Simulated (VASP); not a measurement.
Si2Ge:

```
CELL_PARAMETERS angstrom
4.60000 0.00000 0.00000
-2.30000 3.98372 0.00000
0.00000 0.00000 2.56000
ATOMIC_POSITIONS crystal
Si 0.33333 0.66667 0.50000
Si 0.66667 0.33333 0.50000
Ge 0.00000 0.00000 0.00000
```

| Quantity | Value |
| --- | --- |
| Program | VASP 6.6.1 |
| Task | relaxation of cell and atoms |
| Functional | PBE |
| Potentials or basis | VASP PAW PBE potentials, release 64 (Si, Ge_d) |
| Cutoff | 500 eV |
| k mesh | 5 × 5 × 8 |
| Occupations | gaussian, width 0.2 eV |
| Spin | no spin polarisation |

At the start: pressure 4.4 GPa; volume 15.64 Å³/atom.

Q: How do energy, volume and symmetry change on relaxing?

A: Over 8 steps the energy falls by 46.1 meV/atom and the volume is 16.01 Å³/atom (+2.4 %); space group P6/mmm (No. 191, to 0.1 Å) before and after.

Step by step:
```tsv
step	energy change (eV)	largest force (eV/Å)	pressure (GPa)	volume (Å³)
1	0.0000	0.0000	4.36	46.91
2	-0.0854	0.0000	-2.10	49.82
3	-0.0854	0.0000	-1.96	49.76
4	-0.1163	0.0000	-0.87	48.77
5	-0.0889	0.0000	5.17	45.77
6	-0.1347	0.0000	0.93	47.65
7	-0.1349	0.0000	1.10	47.55
8	-0.1384	0.0000	0.30	48.03
```

Final structure:
```cif
data_structure
_symmetry_space_group_name_H-M 'P 1'
_symmetry_Int_Tables_number 1
_cell_length_a 4.4430
_cell_length_b 4.4430
_cell_length_c 2.8093
_cell_angle_alpha 90.000
_cell_angle_beta 90.000
_cell_angle_gamma 120.000
_cell_volume 48.03
loop_
_atom_site_label
_atom_site_type_symbol
_atom_site_fract_x
_atom_site_fract_y
_atom_site_fract_z
_atom_site_occupancy
Si1 Si 0.33333 0.66667 0.50000 1
Si2 Si 0.66667 0.33333 0.50000 1
Ge1 Ge 0.00000 0.00000 0.00000 1
```

Cost: the PBE cell relaxation behind this (3 atoms in its input) needed 1.7 min on one MPI rank of Intel Xeon 8481C. The command was `mpirun -np 1 vasp_std > vasp.out`. The host was shared with other jobs, which can slow a run.
